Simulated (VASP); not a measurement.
Pd:

```
Pd
1.0
     0.00000    1.94650    1.94650
     1.94650    0.00000    1.94650
     1.94650    1.94650    0.00000
Pd
1
Direct
  0.00000 0.00000 0.00000
```

- Program: VASP 6.6.1
- Task: relaxation of cell and atoms
- Functional: PBEsol
- Potentials or basis: VASP PAW PBE potentials, release 64 (Pd)
- Cutoff: 500 eV
- k mesh: 18 × 18 × 18
- Occupations: fermi-dirac, width 0.05 eV
- Spin: no spin polarisation

At the start: pressure -3.0 GPa; volume 14.75 Å³/atom.

Question: Where does the relaxation end?

Answer: Over 3 steps the energy falls by 2.1 meV/atom and the volume is 14.53 Å³/atom (-1.5 %); space group Fm-3m (No. 225, to 0.1 Å) before and after.

Step by step:
```csv
step,energy change (eV),largest force (eV/Å),pressure (GPa),volume (Å³)
1,0.0000,0.0000,-2.95,14.75
2,0.0036,0.0000,5.34,14.18
3,-0.0021,0.0000,-0.01,14.53
```

Final structure:
```yaml
crystal:
  lattice:
    - [0.00000, 1.93674, 1.93674]
    - [1.93674, 0.00000, 1.93674]
    - [1.93674, 1.93674, 0.00000]
  atoms:
    - { symbol: Pd, position: [0.00000, 0.00000, 0.00000] }
```

Caveat: the PAW data sets were made with another functional, which shifts forces and pressure a little.

Cost: the PBEsol cell relaxation behind this took 34 s on one MPI rank of Intel Xeon (Emerald Rapids). Launch command: `mpirun -np 1 vasp_std > vasp.out`. The host was shared, so the time is rough.
